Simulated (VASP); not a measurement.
**AgI: elastic constants with LDA**

Crystal: AgI.

```xyz
2
Lattice="0.0000 3.1510 3.1510 3.1510 0.0000 3.1510 3.1510 3.1510 0.0000" Properties=species:S:1:pos:R:3 pbc="T T T"
Ag    0.0000    0.0000    0.0000
I     4.7265    4.7265    4.7265
```

```yaml
Program: VASP 6.6.1
Task: elastic constants
Functional: LDA
Potentials_or_basis: VASP PAW LDA potentials, release 64 (Ag, I)
Cutoff: 500 eV
k_mesh: 6 × 6 × 6
Occupations: gaussian, width 0.01 eV
Spin: no spin polarisation
Dipole_correction: no
Ions_in_elastic_constants: relaxed
Further_INCAR_settings: ALGO = Normal; EDIFF = 1e-08; NBANDS = 16; IBRION = 6; POTIM = 0.015; NSW = 1; ISIF = 3
```

The elastic constants C11, C12, C44 are 50, 44, 9 GPa, the voigt bulk modulus is 46 GPa and the highest phonon frequency at Γ, LO-TO splitting left out is 124 cm⁻¹.

Phonon frequencies in cm⁻¹ (negative: imaginary):
| q point | frequencies |
| --- | --- |
| (0.000, 0.000, 0.000) | 0 0 0 124 124 124 |

Elastic tensor in Voigt notation (GPa, in the Cartesian axes of the cell as first typed):
```
50 44 44  0  0  0
44 50 44  0  0  0
44 44 50  0  0  0
 0  0  0  9  0  0
 0  0  0  0  9  0
 0  0  0  0  0  9
```

Clamped-ion elastic tensor (GPa):
```
50 44 44  0  0  0
44 50 44  0  0  0
44 44 50  0  0  0
 0  0  0 37  0  0
 0  0  0  0 37  0
 0  0  0  0  0 37
```

Pressure term: the cell is under a pressure of 0.99 GPa, the mean of the first three numbers on the first "in kB" line of OUTCAR. With IBRION = 6, VASP's tables follow a convention in which the nine constants of the upper-left block (C11, C12, …, C33) lack the cell's pressure, while stability, moduli and sound speeds follow from the slopes of stress against strain, which include it. So 0.99 GPa was added to those nine, and the others, such as C44, are unchanged. That makes C11 50 GPa in place of 49, and the Voigt bulk modulus 46 GPa in place of 45.

Wall time 3 min on 1 thread of Intel(R) Xeon(R) 6975P-C (Granite Rapids), on a shared host, peak memory 0.24 GiB.
